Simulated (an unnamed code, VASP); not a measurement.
**One calculation of SnO, two programs**

INCAR

```
SYSTEM = SnO
PREC     = Accurate       ! precision mode
ENCUT    = 520            ! plane-wave cutoff, eV
EDIFF    = 1E-6           ! SCF threshold, eV
ISMEAR   = 0              ! smearing method
SIGMA    = 0.05           ! smearing width, eV
LREAL    = .False.        ! projectors in reciprocal space
LASPH    = .True.         ! aspherical terms in the spheres
NELM     = 100            ! most SCF steps
ALGO     = Normal         ! electronic algorithm
ISIF     = 2              ! what is computed and relaxed
LWAVE    = .False.        ! write WAVECAR
LCHARG   = .False.        ! write CHGCAR
GGA      = PE             ! functional
IVDW     = 12             ! dispersion correction
NBANDS   = 28             ! bands
```

KPOINTS

```
regular mesh
0
Gamma
  10 6 8
  0 0 0
```

The input POSCAR:

```
SnO
1.0
    3.2078379517      0.0000000000      0.0000000000
    0.0000000000      5.4833255963      0.0000000000
    0.0000000000      0.0000000000      3.7492566747
Sn O
2 2
Direct
    0.0000000000      0.2345104856      0.5269946555
    0.5000000000      0.7654895144      0.0269946555
    0.0000000000      0.8836051479      0.7230063445
    0.5000000000      0.1163948521      0.2230063445
```

Input for the unnamed code:

```yaml
crystal:
  lattice:
    - [3.2078379517, 0.0, 0.0]
    - [0.0, 5.4833255963, 0.0]
    - [0.0, 0.0, 3.7492566747]
  atoms:
    - { symbol: Sn, position: [0.0, 0.2345104856, 0.5269946555] }
    - { symbol: Sn, position: [0.5, 0.7654895144, 0.0269946555] }
    - { symbol: O, position: [0.0, 0.8836051479, 0.7230063445] }
    - { symbol: O, position: [0.5, 0.1163948521, 0.2230063445] }
basis:
  ecutwfc: 520.0
kpoints:
  mp_grid: { grid: [10, 6, 8] }
hamiltonian:
  xc: pbe
  dispersion: d3bj
scf:
  occupations: { method: gaussian, width: 0.05 }
output:
  forces: true
  stress: true
  eigenvalues: true
```

Change from the starting cell: volume 16.487 Å^3 an atom, stretch along a over the lengths across it, relative to the relaxed cell 1.0000.

Alike in both runs: task single point; functional PBE; dispersion D3(BJ); k mesh 10 × 6 × 8; occupations gaussian, width 0.05 eV; no spin polarisation.

|  | VASP | unnamed code |
| --- | --- | --- |
| version | VASP 6.6.1 | unnamed code |
| potentials or method | VASP PAW PBE potentials, release 64 (Sn_d, O) | scalar-relativistic, plane waves, PAW |
| plane-wave cutoff (eV) | 520 | 520 |
| valence electrons in the cell | 40 | 40 |

```tsv
	VASP	unnamed code	unnamed code less VASP
gap on the k mesh at the Fermi level (eV)	1.19	1.20	+0.013
least direct gap on the mesh (eV)	1.81	1.82	+0.017
pressure (GPa)	14.7	14.3	-0.38
traceless stress, the component that is largest in VASP (GPa)	-2.71	-2.60	+0.118
rms of the force components (eV/Å)	0.975	0.927	-0.0483
```

Atom by atom the forces differ by 0.049 eV/Å (rms over components).

Run times:

|  | unnamed code | VASP |
| --- | --- | --- |
| wall time | 9.7 s | not given |
| run on | 1 thread | 1 core |
| processor | Intel Xeon 6975P-C (Granite Rapids) | Intel Xeon Platinum 8375C (Ice Lake) |
| launch command | `dft run input.yaml --threads 1 --pin off --max-ram 2048MiB --backend cpu --events-out ev --progress --plain --runs-dir out` | `mpirun -np 1 vasp_std > vasp.out` |

Each time is that of a single run on a shared host, so it is rough. A time includes anything else that the run computed. The unnamed code was a development build. These times show the scale of the cost.
